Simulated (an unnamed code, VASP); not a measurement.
One calculation of Si16N, two programs

```
Si N
1.0
     0.00000    5.43000    5.43000
     5.43000    0.00000    5.43000
     5.43000    5.43000    0.00000
Si N
16 1
Direct
  0.95430 0.99875 0.02312
  0.16413 0.12729 0.02408
  0.99081 0.04915 0.49699
  0.10498 0.14488 0.65579
  0.98844 0.48912 0.05448
  0.10948 0.63451 0.15837
  0.98551 0.51910 0.53381
  0.10619 0.65370 0.65442
  0.52517 0.98188 0.97373
  0.58101 0.13285 0.13696
  0.47884 0.00948 0.51069
  0.62564 0.14077 0.60668
  0.48195 0.50573 0.01268
  0.61806 0.61288 0.14337
  0.47941 0.51338 0.51723
  0.61164 0.63555 0.63849
  0.07781 0.21613 0.23057
```

Alike in both runs: functional PBEsol; k mesh 2 × 2 × 2; occupations fermi-dirac, width 0.05 eV; collinear spin.

The unnamed code relaxed the structure, and its values are those at the end. VASP's run is a single point on that final structure, the one shown.

|  | VASP | unnamed code |
| --- | --- | --- |
| version | VASP 6.6.1 | unnamed code |
| potentials or method | VASP PAW PBE potentials, release 64 (Si, N) | scalar-relativistic, plane waves, PAW |
| plane-wave cutoff (eV) | 520 | 420 |
| valence electrons in the cell | 69 | 69 |

```csv
,VASP,unnamed code,unnamed code less VASP
rms of the force components (eV/Å),0.009,0.003,-0.0053
net moment per atom (μB),0.00,0.00,0.000
```

VASP's potentials were made for PBE, not for PBEsol, and the unnamed code warns of the same on its side. The functional is the same, so the differences come from potentials, cutoffs and numerics. The unnamed code's warnings: seeded moment not kept.

The k mesh is coarse, so the values compare programs but aren't converged.

Run times:

|  | unnamed code | VASP |
| --- | --- | --- |
| wall time | 130 s | not given |
| run on | 2 threads | 1 core |
| processor | Arm Neoverse V2 | Intel Xeon 6975P-C |
| launch command | `dft run input.yaml --threads 2 --pin off --max-ram 5120MiB --backend cpu --events-out ev --progress --plain --runs-dir out` | `mpirun -np 1 vasp_std > vasp.out` |

Each run was timed once on a host shared with other jobs, which can slow it. The unnamed code's time covers its whole relaxation, of 18 steps. The unnamed code was a development build. These times show the scale of the cost.
